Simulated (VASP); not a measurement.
# TaSeF (P3m1) in VASP: notebook

Runs on TaSeF. Level: PBE+D3(BJ). Tasks: relaxation of cell and atoms, single point.

Everything below comes from runs of VASP 6.6.1. Logs are shortened: lines on timing, memory, paths and dates and some standing lists are left out, and cuts for length are marked.

### Step 1. The cell of the first run

It takes space group P3m1 (No. 156, trigonal). Conventional cell: a = 3.119 Å, b = 3.119 Å, c = 6.035 Å, α = 90.00°, β = 90.00°, γ = 120.00°. Ta (site symmetry 3m) has 3 F at 2.29 Å and 3 Se at 2.55 Å and 6 Ta at 3.12 Å within 3.2 Å. Se (site symmetry 3m) has 3 Ta at 2.55 Å and 6 Se at 3.12 Å and 3 F at 3.33 Å within 3.4 Å. F (site symmetry 3m) has 3 Ta at 2.29 Å and 6 F at 3.12 Å within 3.2 Å.

### Step 2. Relaxation of cell and atoms, PBE+D3(BJ)

Contents of INCAR:

```
PREC = Accurate
ENCUT = 600
EDIFF = 1E-6
ISMEAR = 0
SIGMA = 0.1
LREAL = F
LASPH = T
NELM = 100
ALGO = Normal
ISIF = 3
LWAVE = F
LCHARG = F
GGA = PE
IVDW = 12
IBRION = 2
NSW = 100
EDIFFG = -0.01
```

Contents of KPOINTS:

```
Automatic mesh
0
Gamma
  18 18 8
```

Contents of POSCAR:

```
TaSeF
1.0
    3.1188323339      0.0000000000      0.0000000000
   -1.5594161669      2.7009880313      0.0000000000
    0.0000000000      0.0000000000      6.0346572164
Ta Se F
1 1 1
Direct
    0.6666666667      0.3333333333      0.3011257877
    0.0000000000      0.0000000000      0.0010299626
    0.3333333333      0.6666666667      0.5366047698
```

Potentials or basis: VASP PAW PBE potentials, release 64 (Ta_pv, Se, F).

Command:

```console
cat potpaw_PBE.64/Ta_pv/POTCAR potpaw_PBE.64/Se/POTCAR potpaw_PBE.64/F/POTCAR > POTCAR
mpirun -np 1 vasp_std > vasp.out
```

OUTCAR:

```text
PREC = Accurate
   ENCUT = 600
   EDIFF = 1E-6
   ISMEAR = 0
   LREAL = F
   LASPH = T
   NELM = 100
   ISIF = 3
   GGA = PE
   IVDW = 12
   IBRION = 2
   NSW = 100
   EDIFFG = -0.01
 IVDW          = 12

 ion  position               nearest neighbor table
   1  0.667  0.333  0.301-   3 2.29   3 2.29   3 2.29   2 2.55   2 2.55   2 2.55
   2  0.000  0.000  0.001-   1 2.55   1 2.55   1 2.55
   3  0.333  0.667  0.537-   1 2.29   1 2.29   1 2.29

  LATTYP: Found a hexagonal cell.
 ALAT       =     3.1188323339
 C/A-ratio  =     1.9349091488

  Lattice vectors:

 A1 = (   3.1188323339,   0.0000000000,   0.0000000000)
 A2 = (  -1.5594161669,   2.7009880313,   0.0000000000)
 A3 = (   0.0000000000,   0.0000000000,   6.0346572164)

Analysis of symmetry for initial positions (statically):
=====================================================================
 Subroutine PRICEL returns:
 Original cell was already a primitive cell.

 Routine SETGRP: Setting up the symmetry group for a
 hexagonal supercell.

 Subroutine GETGRP returns: Found  6 space group operations
 (whereof  6 operations were pure point group operations)
 out of a pool of 24 trial point group operations.

The static configuration has the point symmetry C_3v.

Analysis of symmetry for dynamics (positions and initial velocities):
=====================================================================
 Subroutine PRICEL returns:
 Original cell was already a primitive cell.

 Routine SETGRP: Setting up the symmetry group for a
 hexagonal supercell.

 Subroutine GETGRP returns: Found  6 space group operations
 (whereof  6 operations were pure point group operations)
 out of a pool of 24 trial point group operations.

The dynamic configuration has the point symmetry C_3v.

 Subroutine INISYM returns: Found  6 space group operations
 (whereof  6 operations are pure point group operations),
 and found     1 'primitive' translations

----------------------------------------------------------------------------------------

                                     Primitive cell

  volume of cell :      50.8355

  direct lattice vectors                    reciprocal lattice vectors
     3.118832334  0.000000000  0.000000000     0.320632818  0.185117444  0.000000000
    -1.559416167  2.700988031  0.000000000     0.000000000  0.370234888  0.000000000
     0.000000000  0.000000000  6.034657216     0.000000000  0.000000000  0.165709495

  length of vectors
     3.118832334  3.118832334  6.034657216     0.370234888  0.370234888  0.165709495

  position of ions in fractional coordinates (direct lattice)
     0.666666667  0.333333333  0.301125788
     0.000000000  0.000000000  0.001029963
     0.333333333  0.666666667  0.536604770

  ion indices of the primitive-cell ions
   primitive index   ion index
                 1           1
                 2           2
                 3           3

----------------------------------------------------------------------------------------

 KPOINTS: Automatic mesh

Automatic generation of k-mesh.
 Grid dimensions read from file:
 generate k-points for:   18   18    8

 Generating k-lattice:

  Cartesian coordinates                     Fractional coordinates (reciprocal lattice)
     0.017812934  0.010284302  0.000000000     0.055555556  0.000000000  0.000000000
     0.000000000  0.020568605  0.000000000     0.000000000  0.055555556  0.000000000
     0.000000000  0.000000000  0.020713687     0.000000000  0.000000000  0.125000000

  Length of vectors
     0.020568605  0.020568605  0.020713687

  Shift w.r.t. Gamma in fractional coordinates (k-lattice)
     0.000000000  0.000000000  0.000000000

 Subroutine IBZKPT returns following result:
 ===========================================

 Found    266 irreducible k-points:

 Following reciprocal coordinates:
            Coordinates               Weight
  0.000000  0.000000  0.000000      1.000000
  0.055556  0.000000  0.000000      6.000000
  0.111111  0.000000  0.000000      6.000000
  0.166667  0.000000  0.000000      6.000000
  0.222222  0.000000  0.000000      6.000000
  0.277778  0.000000  0.000000      6.000000
[... 16 lines left out ...]
  0.333333  0.111111  0.000000     12.000000
  0.388889  0.111111  0.000000     12.000000
 [... further k-points ...]
   k-points           NKPTS =    266   k-points in BZ     NKDIM =    266   number of bands    NBANDS=     16
   number of dos      NEDOS =    301   number of ions     NIONS =      3
   total plane-waves  NPLWV =  37632
   dimension x,y,z NGX =    28 NGY =   28 NGZ =   48
   dimension x,y,z NGXF=    56 NGYF=   56 NGZF=   96
   ions per type =               1   1   1
   NGX,Y,Z   is equivalent  to a cutoff of  14.93, 14.93, 13.22 a.u.
   NGXF,Y,Z  is equivalent  to a cutoff of  29.85, 29.85, 26.45 a.u.
 SYSTEM =  unknown system
   PREC   = accura    normal or accurate (medium, high low for compatibility)
   ISTART =      0    job   : 0-new  1-cont  2-samecut
   ICHARG =      2    charge: 1-file 2-atom 10-const
   ISPIN  =      1    spin polarized calculation?
   LNONCOLLINEAR =      F non collinear calculations
   LSORBIT =      F    spin-orbit coupling
   LASPH  =      T    aspherical Exc in radial PAW
   ENCUT  =  600.0 eV  44.10 Ry    6.64 a.u.   6.23  6.23 12.05*2*pi/ulx,y,z
   NELM   =    100;   NELMIN=  2; NELMDL= -5     # of ELM steps
   EDIFF  = 0.1E-05   stopping-criterion for ELM
   LREAL  =      F    real-space projection
   EDIFFG = -.1E-01   stopping-criterion for IOM
   NSW    =    100    number of steps for IOM
   IBRION =      2    ionic relax: 0-MD 1-quasi-New 2-CG
   NFREE  =      1    steps in history (QN), initial steepest desc. (CG)
   ISIF   =      3    stress and relaxation
   ISYM   =      2    0-nonsym 1-usesym 2-fastsym
   POTIM  = 0.5000    time-step for ionic-motion
   TEBEG  =    0.0;   TEEND  =   0.0 temperature during run
   PSTRESS=    0.0 pullay stress
   NELECT =      24.0000    total number of electrons
   NUPDOWN=      -1.0000    fix difference up-down
   EMIN   =  10.00;   EMAX   =-10.00  energy-range for DOS
   EFERMI =   0.00;   METHOD = LEGACY
   ISMEAR =     0;   SIGMA  =   0.10  broadening in eV -4-tet -1-fermi 0-gaus
   EFERMI_NEDOS =   21; number of points for ismear=-14 and -15
   IALGO  =     38    algorithm
   IMIX   =      4    mixing-type and parameters
     AMIX     =   0.40;   BMIX     =  1.00
     AMIX_MAG =   1.60;   BMIX_MAG =  1.00
  volume/ion in A,a.u.               =      16.95       114.35
  Fermi-wavevector in a.u.,A,eV,Ry     =   1.274744  2.408916 22.109073  1.624971
  Thomas-Fermi vector in A             =   2.407494
   LORBIT       =      0    0 simple, 1 ext, 2 COOP (PROOUT), +10 PAW based schemes
   GGA     = PE    functional components
   LHFCALC =     F    Hartree Fock is set to
   AEXX    =    0.0000 exact exchange contribution
   IVDW    =    12    specifies the selected vdW correction
   LEPSILON=     F    determine dielectric tensor
   LRPA    =     F    only Hartree local field effects (RPA)
 conjugate gradient relaxation of ions
 non-spin polarized calculation
 Gauss-broadening in eV      SIGMA  =   0.10
  energy-cutoff  :      600.00
  volume of cell :       50.84
 maximum number of plane-waves:      1729
 NGX is ok and might be reduce to    28
   NGX = 13   NGY = 13   NGZ = 25

--------------------------------------- Ionic step        1  -------------------------------------------

 number of electron      23.9999995 magnetization

 Free energy of the ion-electron system (eV)
  ---------------------------------------------------
  ext. energy  EPLUGINS =         0.00000000
  ---------------------------------------------------
  free energy    TOTEN  =       -20.88352567 eV

  energy without entropy =      -20.87926658  energy(sigma->0) =      -20.88139612

------------------------ aborting loop because EDIFF is reached ----------------------------------------

 Edisp (eV)   -0.96791

 E8    (eV) :    -0.4316

  FORCE on cell =-STRESS in cart. coord.  units (eV):
  Direction    XX          YY          ZZ          XY          YZ          ZX
  --------------------------------------------------------------------------------------
  -------------------------------------------------------------------------------------
  Total      -0.00397    -0.00397     0.20676    -0.00000    -0.00000     0.00000
  in kB      -0.12498    -0.12498     6.51650    -0.00000    -0.00000     0.00000
  external pressure =        2.09 kB  Pullay stress =        0.00 kB
[... 100 lines left out ...]
  FREE ENERGIE OF THE ION-ELECTRON SYSTEM (eV)
  ---------------------------------------------------
  free  energy   TOTEN  =       -21.8518606428 eV

  energy  without entropy=      -21.8477658123  energy(sigma->0) =      -21.84981323

[... ionic steps 4 to 8 ...]

--------------------------------------- Ionic step        9  -------------------------------------------

 number of electron      23.9999994 magnetization

------------------------ aborting loop because EDIFF is reached ----------------------------------------

 Edisp (eV)   -0.96490

 E8    (eV) :    -0.4302
[... 71 lines left out ...]
  energy  without entropy=      -21.8481053405  energy(sigma->0) =      -21.85011041

--------------------------------------- Ionic step       11  -------------------------------------------

 number of electron      23.9999995 magnetization

 Free energy of the ion-electron system (eV)
  ---------------------------------------------------
  ext. energy  EPLUGINS =         0.00000000
  ---------------------------------------------------
  free energy    TOTEN  =       -20.88811594 eV

  energy without entropy =      -20.88412247  energy(sigma->0) =      -20.88611920

 E-fermi :   4.9312     XC(G=0): -10.5714

 val. band max:        4.9266229947   @ k =   0.1667   0.1667   0.2500
 cond. band min:       4.9377231233   @ k =   0.3333   0.2778   0.0000
 fundamental gap:      0.0111001286
 Fermi energy:         4.9312382726

 k-point     1 :       0.0000    0.0000    0.0000
  band No.  band energies     occupation
      1     -30.5282      2.00000
      2     -30.1437      2.00000
      3     -30.1437      2.00000
      4     -20.6734      2.00000
      5     -10.0993      2.00000
      6      -3.5676      2.00000
[... 8 lines left out ...]
     15       6.6509      0.00000
     16       8.8090      0.00000
[... 420 lines left out ...]
  band No.  band energies     occupation
      1     -30.6832      2.00000
      2     -30.3954      2.00000
      3     -30.3115      2.00000
      4     -20.5168      2.00000
      5      -8.0584      2.00000
      6      -3.2329      2.00000
[... 8 lines left out ...]
     15       8.5557      0.00000
     16       9.3286      0.00000

 [... further k-points ...]

------------------------ aborting loop because EDIFF is reached ----------------------------------------

 Edisp (eV)   -0.96402

 E8    (eV) :    -0.4298

  FORCE on cell =-STRESS in cart. coord.  units (eV):
  Direction    XX          YY          ZZ          XY          YZ          ZX
  --------------------------------------------------------------------------------------
  -------------------------------------------------------------------------------------
  Total      -0.01401    -0.01401     0.01105    -0.00000    -0.00000     0.00000
  in kB      -0.43985    -0.43985     0.34687    -0.00000    -0.00000     0.00000
  external pressure =       -0.18 kB  Pullay stress =        0.00 kB
[... 18 lines left out ...]
  FREE ENERGIE OF THE ION-ELECTRON SYSTEM (eV)
  ---------------------------------------------------
  free  energy   TOTEN  =       -21.8521338645 eV

  energy  without entropy=      -21.8481403940  energy(sigma->0) =      -21.85013713

 reached required accuracy - stopping structural energy minimisation
```

Wall time 8.8 min (1 thread of Intel Xeon 6975P-C (Granite Rapids), shared host); peak memory 0.47 GiB.

Results:

| Property | Result |
| --- | --- |
| Free energy | -21.8521 eV |
| Relaxed volume | 17.01 Å³/atom |
| Relaxed cell | a = 3.115 Å, b = 3.115 Å, c = 6.071 Å, α = 90.00°, β = 90.00°, γ = 120.00° |
| Space group after relaxing (to 0.1 Å) | P3m1 (No. 156) |
| Energy gained by relaxing | 0.2 meV/atom |
| Ionic steps | 11 |
| Pressure after relaxing | 0.0 GPa |
| Largest force after relaxing | 0.005 eV/Å |
| Band gap on the k mesh | zero (bands 12 and 13 overlap by 0.30 eV) |
| Dispersion energy per atom | -0.321 eV |

Forces in eV/Å, atoms in the order of the input:
```
Ta   0.000  0.000  0.005
Se   0.000  0.000 -0.003
F    0.000  0.000 -0.002
```

Stress tensor (GPa, compression positive):
```
-0.04  0.00  0.00
 0.00 -0.04  0.00
 0.00  0.00  0.03
```

The path:
| step | energy change (eV) | largest force (eV/Å) | pressure (GPa) | volume (Å³) |
| --- | --- | --- | --- | --- |
| 1 | 0.0000 | 0.1254 | 0.21 | 50.84 |
| 2 | 0.0002 | 0.1537 | -0.62 | 51.00 |
| 3 | -0.0004 | 0.0189 | -0.17 | 50.91 |
| 4 | -0.0005 | 0.0167 | 0.08 | 50.81 |
| 5 | -0.0005 | 0.0172 | 0.08 | 50.81 |
| 6 | -0.0006 | 0.0153 | 0.07 | 50.83 |
| 7 | -0.0006 | 0.0187 | 0.05 | 50.85 |
| 8 | -0.0006 | 0.0187 | 0.01 | 50.90 |
| 9 | -0.0007 | 0.0246 | -0.05 | 50.98 |
| 10 | -0.0007 | 0.0176 | -0.04 | 51.00 |
| 11 | -0.0007 | 0.0055 | -0.02 | 51.02 |

Final structure:
```cif
data_structure
_symmetry_space_group_name_H-M 'P 1'
_symmetry_Int_Tables_number 1
_cell_length_a 3.1152
_cell_length_b 3.1152
_cell_length_c 6.0711
_cell_angle_alpha 90.000
_cell_angle_beta 90.000
_cell_angle_gamma 120.000
_cell_volume 51.02
loop_
_atom_site_label
_atom_site_type_symbol
_atom_site_fract_x
_atom_site_fract_y
_atom_site_fract_z
_atom_site_occupancy
Ta1 Ta 0.66667 0.33333 0.30151 1
Se1 Se 0.00000 0.00000 0.00176 1
F1 F 0.33333 0.66667 0.53549 1
```

Levels at points of the mesh, in eV from the Fermi level:
```
           k point  band 9  band 10  band 11  band 12  band 13  band 14  band 15  band 16
(0.00, 0.00, 0.00)   -4.52    -1.47    -0.89    -0.89     0.96     0.96     1.72     3.88
(0.50, 0.00, 0.00)   -6.26    -3.96    -1.99    -1.69     2.64     3.64     3.75     4.24
(0.00, 0.00, 0.50)   -5.71    -1.01    -0.91    -0.91     0.93     0.93     2.91     3.98
(0.50, 0.00, 0.50)   -6.25    -3.66    -2.09    -1.64     2.47     3.27     3.64     4.14
```

Caveat: spin-orbit coupling is left out, which moves the levels of the heavy elements.

### Step 3. Single point, PBE+D3(BJ), collinear spin

This run uses another cell than the first one, of 10.71 Å³/atom.

Contents of INCAR:

```
SYSTEM = TaSeF
ALGO = Normal ; EDIFF = 1E-7
ENCUT = 520 ; GGA = PE
ISIF = 2 ; ISMEAR = 0
ISPIN = 2 ; IVDW = 12
LASPH = .True. ; LCHARG = .True.
LELF = .True. ; LMAXMIX = 4
LORBIT = 11 ; LREAL = .False.
LVHAR = .True. ; LWAVE = .False.
MAGMOM = 1 0 0 ; NBANDS = 23
NELM = 150 ; PREC = Accurate
SIGMA = 0.1
```

Contents of KPOINTS:

```
k-points
0
Gamma
  6 6 6
  0 0 0
```

Contents of POSCAR:

```
TaSeF
1.0
    3.1773770900      0.0000000000      0.0000000000
   -1.5886885500      2.7516892800      0.0000000000
    0.0000000000      0.0000000000      3.6759826900
Ta Se F
1 1 1
Direct
    0.6666666700      0.3333333300      0.3560281700
    0.0000000000      0.0000000000      0.0000000000
    0.3333333300      0.6666666700      0.4827323500
```

Potentials or basis: VASP PAW PBE potentials, release 64 (Ta_pv, Se, F).

Command:

```console
cat potpaw_PBE.64/Ta_pv/POTCAR potpaw_PBE.64/Se/POTCAR potpaw_PBE.64/F/POTCAR > POTCAR
mpirun -np 1 vasp_std > vasp.out
```

Run time: 20 s. Hardware: 1 thread of Intel Xeon 6975P-C (Granite Rapids), shared host; peak memory 0.19 GiB.

Results (log left out):

```
Free energy                                           : -15.2369 eV
Pressure                                              : 149.4 GPa
Largest force                                         : 10.670 eV/Å
Band gap on the k mesh                                : zero (filled and empty bands overlap)
Net moment                                            : 0.00 μB per cell
Valence electrons inside the program's atomic spheres : Ta 9.66; Se 4.43; F 6.32
Dispersion energy per atom                            : -0.524 eV
```

Forces on the atoms (eV/Å):
```
Ta    0.000   0.000   4.650
Se    0.000   0.000 -10.670
F     0.000   0.000   6.020
```

Stress tensor (GPa, compression positive):
```
164.73   0.00   0.00
  0.00 164.73   0.00
  0.00   0.00 118.80
```

Levels at points of the mesh, in eV from the Fermi level:
Spin up:
```
           k point  band 10  band 11  band 12  band 13  band 14  band 15
(0.00, 0.00, 0.00)    -2.80    -2.80    -0.81    -0.81    -0.15     3.58
(0.50, 0.00, 0.00)    -5.76    -4.97    -2.58     0.56     0.93     3.80
(0.00, 0.00, 0.50)    -3.68    -3.68    -1.37    -1.37     0.11     5.81
(0.50, 0.00, 0.50)    -5.85    -5.71     0.44     1.13     1.14     3.57
```
Spin down:
```
           k point  band 9  band 10  band 11  band 12  band 13  band 14  band 15  band 16
(0.00, 0.00, 0.00)   -4.84    -2.80    -2.80    -0.81    -0.81    -0.15     3.58     5.47
(0.50, 0.00, 0.00)   -8.76    -5.76    -4.97    -2.58     0.56     0.93     3.80     5.38
(0.00, 0.00, 0.50)   -8.13    -3.68    -3.68    -1.37    -1.37     0.11     5.81     5.81
(0.50, 0.00, 0.50)   -6.53    -5.85    -5.71     0.44     1.13     1.14     3.57     5.21
```

Caveat: the k points lie up to 0.38 Å⁻¹ apart, too coarse for converged energies and pressures of a metal; spin-orbit coupling is left out, which moves the levels of the heavy elements; forces of over 1 eV/Å act on the atoms, so gaps and moduli don't describe the material at rest.
